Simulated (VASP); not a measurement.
# K (P-1) in VASP: further runs, part 2 of 2

VASP 6.6.1. Earlier steps stand in the parts before.

## 6. Single point, PBEsol (atoms moved at random and the cell strained at random)

File INCAR:

```
SYSTEM = K
ALGO = Fast
EDIFF = 1E-6
ENCUT = 520
GGA = PS
ISIF = 2
ISMEAR = 0
LASPH = .True.
LCHARG = .False.
LREAL = .False.
LWAVE = .False.
NBANDS = 16
NELM = 100
PREC = Accurate
SIGMA = 0.1
```

File KPOINTS:

```
k-points
0
Gamma
  8 8 4
  0 0 0
```

File POSCAR:

```
K
1.0
    4.3974029073      0.0335926847     -0.0086394276
    0.0321271819      4.4186442642      0.0138153384
   -2.1697769485     -2.1783993724      8.0095325755
K
2
Direct
    0.4054566042      0.6336452586      0.7554036929
    0.5985374500      0.3586943875      0.2321180271
```

Potentials or basis: VASP PAW PBE potentials, release 64 (K_sv).

Started as:

```bash
> cat potpaw_PBE.64/K_sv/POTCAR > POTCAR
> mpirun -np 1 vasp_std > vasp.out
```

OUTCAR:

```text
SYSTEM = K
   EDIFF = 1E-6
   ENCUT = 520
   GGA = PS
   ISIF = 2
   ISMEAR = 0
   LASPH = .True.
   LREAL = .False.
   NELM = 100
   PREC = Accurate

 ion  position               nearest neighbor table
   1  0.405  0.634  0.755-
   2  0.599  0.359  0.232-

  LATTYP: Found a triclinic cell.
 ALAT       =     4.3975397028
 B/A-ratio  =     1.4070304624
 C/A-ratio  =     1.9509527208
 COS(alpha) =     0.0018674518
 COS(beta)  =     0.2566715380
 COS(gamma) =     0.7000737191

  Lattice vectors:

 A1 = (   4.3974029073,   0.0335926847,  -0.0086394276)
 A2 = (   4.3652757254,  -4.3850515795,  -0.0224547660)
 A3 = (   2.1697769485,   2.1783993724,  -8.0095325755)

Analysis of symmetry for initial positions (statically):
=====================================================================
 Subroutine PRICEL returns:
 Original cell was already a primitive cell.

 Routine SETGRP: Setting up the symmetry group for a
 triclinic supercell.

[... 158 lines left out ...]
   NGX = 17   NGY = 17   NGZ = 31

 number of electron      18.0000000 magnetization

 Free energy of the ion-electron system (eV)
  ---------------------------------------------------
  ext. energy  EPLUGINS =         0.00000000
  ---------------------------------------------------
  free energy    TOTEN  =        -2.13149736 eV

  energy without entropy =       -2.12273191  energy(sigma->0) =       -2.12711463

 E-fermi :  -0.2083     XC(G=0):  -5.5506

 val. band max:       -0.2109253567   @ k =   0.5000  -0.1250   0.2500
 cond. band min:      -0.1975029523   @ k =   0.1250   0.5000   0.2500
 fundamental gap:      0.0134224044
 Fermi energy:        -0.2083399924

 k-point     1 :       0.0000    0.0000    0.0000
  band No.  band energies     occupation
      1     -32.3878      2.00000
      2     -32.3836      2.00000
      3     -15.9666      2.00000
      4     -15.9021      2.00000
      5     -15.8947      2.00000
      6     -15.8933      2.00000
[... 433 lines left out ...]
      3     -15.9571      2.00000
      4     -15.9563      2.00000
      5     -15.9283      2.00000
      6     -15.9248      2.00000
[... 8 lines left out ...]
     15       3.2546      0.00000
     16       3.5016      0.00000

 [... further k-points ...]
[... 5 lines left out ...]
  --------------------------------------------------------------------------------------
  -------------------------------------------------------------------------------------
  Total       -0.1678068     -0.0651096     -0.1720685      0.0271564      0.0089589     -0.0863286
  in kB       -1.7270890     -0.6701166     -1.7709514      0.2794967      0.0922059     -0.8885053
  external PRESSURE =      -1.3893857 kB  Pullay stress =       0.0000000 kB

 VOLUME and BASIS-vectors are now :
 -----------------------------------------------------------------------------
  energy-cutoff  :      520.00
  volume of cell :      155.67
      direct lattice vectors                 reciprocal lattice vectors
     4.397402907  0.033592685 -0.008639428     0.227541170 -0.001845568  0.061138799
     0.032127182  4.418644264  0.013815338    -0.001607512  0.226134514  0.061067651
    -2.169776949 -2.178399372  8.009532575     0.000248208 -0.000392042  0.124811844

 POSITION                                       TOTAL-FORCE (eV/Angst)
 -----------------------------------------------------------------------------------
      0.16426      1.16790      6.05568         0.001345      0.001229     -0.066405
      2.13989      1.09940      1.85894        -0.001345     -0.001229      0.066405
 -----------------------------------------------------------------------------------
    total drift:                               -0.000003      0.000005      0.000009

  FREE ENERGIE OF THE ION-ELECTRON SYSTEM (eV)
  ---------------------------------------------------
  free  energy   TOTEN  =        -2.1314973625 eV

  energy  without entropy=       -2.1227319059  energy(sigma->0) =       -2.12711463
```

stdout:

```text
POSCAR found type information on POSCAR K
 POSCAR found :  1 types and       2 ions
 scaLAPACK will be used
 -----------------------------------------------------------------------------
|                                                                             |
|                                                                             |
|     You enforced a specific xc type in the INCAR file but a different       |
|     I HOPE YOU KNOW WHAT YOU ARE DOING!                                     |
|                                                                             |
 -----------------------------------------------------------------------------

 LDA part: xc-table for (Slater+PW92), standard interpolation
 POSCAR, INCAR and KPOINTS ok, starting setup
 FFT: planning ... GRIDC
 FFT: planning ... GRID_SOFT
 FFT: planning ... GRID
 WAVECAR not read
 entering main loop
WARNING in EDDRMM: call to ZHEGV failed, returncode =   6  3     14
WARNING in EDDRMM: call to ZHEGV failed, returncode =   8  4     16
WARNING in EDDRMM: call to ZHEGV failed, returncode =   6  3      9
```

Wall time 1.9 min (1 thread of Intel Xeon 6975P-C (Granite Rapids), shared host); peak memory 0.44 GiB.

What came out:

* Free energy: -2.1315 eV
* Pressure: -0.1 GPa
* Largest force: 0.066 eV/Å
* Band gap on the k mesh: zero (band 9 reaches 1.05 eV, above the bottom of band 10 at -1.63 eV)

Forces in eV/Å, atoms in the order of the input:
```
K    0.001  0.001 -0.066
K   -0.001 -0.001  0.066
```

Stress tensor (GPa, compression positive):
```
-0.17  0.03 -0.09
 0.03 -0.07  0.01
-0.09  0.01 -0.18
```

Levels at points of the mesh, in eV from the Fermi level:
```tsv
k point	band 7	band 8	band 9	band 10	band 11	band 12
(0.00, 0.00, 0.00)	-15.68	-15.68	-2.15	0.17	0.36	3.07
(0.50, 0.00, 0.00)	-15.69	-15.68	-0.07	0.13	0.92	1.19
(0.00, 0.50, 0.00)	-15.68	-15.68	-0.08	0.09	0.94	1.18
(0.50, 0.50, 0.00)	-15.70	-15.70	1.26	1.30	1.90	1.92
(0.00, 0.00, 0.50)	-15.68	-15.68	-1.55	-1.43	2.24	2.44
(0.50, 0.00, 0.50)	-15.69	-15.68	-0.04	0.12	0.94	1.13
(0.00, 0.50, 0.50)	-15.68	-15.68	-0.07	0.12	0.89	1.14
(0.50, 0.50, 0.50)	-15.70	-15.70	1.24	1.30	1.89	1.91
```

Caveat: the cell differs from its parent crystal (atoms moved at random and the cell strained at random); the PAW data sets were made with another functional, which shifts forces and pressure a little.

## 7. Summary

```tsv
k mesh	gap on the mesh (eV)	pressure (GPa)	largest force (eV/Å)
2 × 2 × 1	none	0.3	0.06
4 × 4 × 2	none	-0.1	0.07
6 × 6 × 4	none	-0.1	0.08
8 × 8 × 4	none	-0.1	0.07
```

Alike in all rows: task single point; level PBEsol; potentials or basis VASP PAW PBE potentials, release 64 (K_sv); no spin polarisation; cell as given; cutoff (eV) 520; smearing gaussian 0.1 eV.

Caveats: some runs use coarse meshes; the PAW data sets were made with another functional, which shifts forces and pressure a little.

Total energies depend on the potentials used, so only differences within one code and one set of settings carry meaning.
